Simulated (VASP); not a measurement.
The system is Fe.

```xyz
2
Lattice="2.5538 0.0000 0.0000 -1.2769 2.2116 0.0000 0.0000 0.0000 4.1703" Properties=species:S:1:pos:R:3 pbc="T T T"
Fe    0.0000    1.4744    1.0426
Fe    1.2769    0.7372    3.1277
```

This isn't the form of Fe at room conditions, which is bcc.

| Property | Result |
| --- | --- |
| Program | VASP 6.6.1 |
| Task | relaxation of cell and atoms |
| Functional | revPBE |
| Potentials or basis | VASP PAW PBE potentials, release 64 (Fe) |
| Cutoff | 600 eV |
| k mesh | 14 × 14 × 8 |
| Occupations | fermi-dirac, width 0.1 eV |
| Spin | no spin polarisation |

At the start: pressure -25.8 GPa; volume 11.78 Å³/atom.

Problem. How do energy, volume and symmetry change on relaxing?

Solution. Over 9 steps the energy falls by 139.7 meV/atom and the volume is 10.34 Å³/atom (-12.2 %); space group P6_3/mmc (No. 194, to 0.1 Å) before and after.

Step by step:
| step | energy change (eV) | largest force (eV/Å) | pressure (GPa) | volume (Å³) |
| --- | --- | --- | --- | --- |
| 1 | 0.0000 | 0.0000 | -25.81 | 23.55 |
| 2 | 0.2341 | 0.0000 | 62.76 | 17.65 |
| 3 | -0.2746 | 0.0000 | -0.76 | 20.75 |
| 4 | -0.2750 | 0.0000 | 0.26 | 20.67 |
| 5 | -0.2750 | 0.0000 | 0.99 | 20.62 |
| 6 | -0.2792 | 0.0000 | 0.58 | 20.65 |
| 7 | -0.2794 | 0.0000 | 0.63 | 20.65 |
| 8 | -0.2793 | 0.0000 | -0.75 | 20.75 |
| 9 | -0.2794 | 0.0000 | 0.03 | 20.69 |

Final structure:
```yaml
crystal:
  lattice:
    - [2.47238, 0.00000, 0.00000]
    - [-1.23619, 2.14114, 0.00000]
    - [0.00000, 0.00000, 3.90838]
  atoms:
    - { symbol: Fe, position: [0.33333, 0.66667, 0.25000] }
    - { symbol: Fe, position: [0.66667, 0.33333, 0.75000] }
```

Caveat: the PAW data sets were made with another functional, which shifts forces and pressure a little; the run has no spin polarisation.

Run time: the revPBE cell relaxation behind this (2 atoms in its input) took 1.9 min on one MPI rank of Intel Xeon Platinum 8559C (Emerald Rapids). The command was `mpirun -np 1 vasp_std > vasp.out`. The host was shared, so the time is rough.
